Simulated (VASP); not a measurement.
Wanted: the native input for a VASP 6.6.1 run.

```
Task                   : single point
Functional             : PBE
Potentials or basis    : VASP PAW PBE potentials, release 64 (Al, Ga_d, As)
Cutoff                 : 520 eV
k mesh                 : 8 × 8 × 6
Occupations            : gaussian, width 0.02 eV
Spin                   : no spin polarisation
Dipole correction      : no
Further INCAR settings : ALGO = Normal; EDIFF = 1e-07; NBANDS = 21
```

The structure of AlGaAs2 lies in POSCAR:

```
AlGaAs2
1.0
    4.0583971217      0.0000000000      0.0000000000
    0.0000000000      4.0583971217      0.0000000000
    0.0000000000      0.0000000000      5.7334924334
Al Ga As
1 1 2
Direct
    0.5000000000      0.5000000000      0.5000000000
    0.0000000000      0.0000000000      0.0000000000
    0.5000000000      0.0000000000      0.2517070337
    0.0000000000      0.5000000000      0.7482929663
```

One way to write it, as run:

INCAR

```
SYSTEM = AlGaAs2
PREC = Accurate ; ENCUT = 520
EDIFF = 1E-7 ; ISMEAR = 0
SIGMA = 0.02 ; LREAL = .FALSE.
LASPH = .TRUE. ; NELM = 100
ALGO = Normal ; ISIF = 2
LWAVE = .FALSE. ; LCHARG = .FALSE.
GGA = PE ; NBANDS = 21
```

KPOINTS

```
regular mesh
0
G
  8 8 6
  0 0 0
```

Potentials or basis: VASP PAW PBE potentials, release 64 (Al, Ga_d, As).

Command:

```console
$ cat potpaw_PBE.64/Al/POTCAR potpaw_PBE.64/Ga_d/POTCAR potpaw_PBE.64/As/POTCAR > POTCAR
$ mpirun -np 1 vasp_std > vasp.out
```

Results of the run:

```yaml
Pressure: 0.2 GPa
Largest_force: 0.006 eV/Å
Band_gap_on_the_k_mesh: 0.86 eV
```

It took 2.3 min on 1 thread of Intel(R) Xeon(R) Platinum 8488C (Sapphire Rapids) (shared host), peak memory 0.27 GiB.
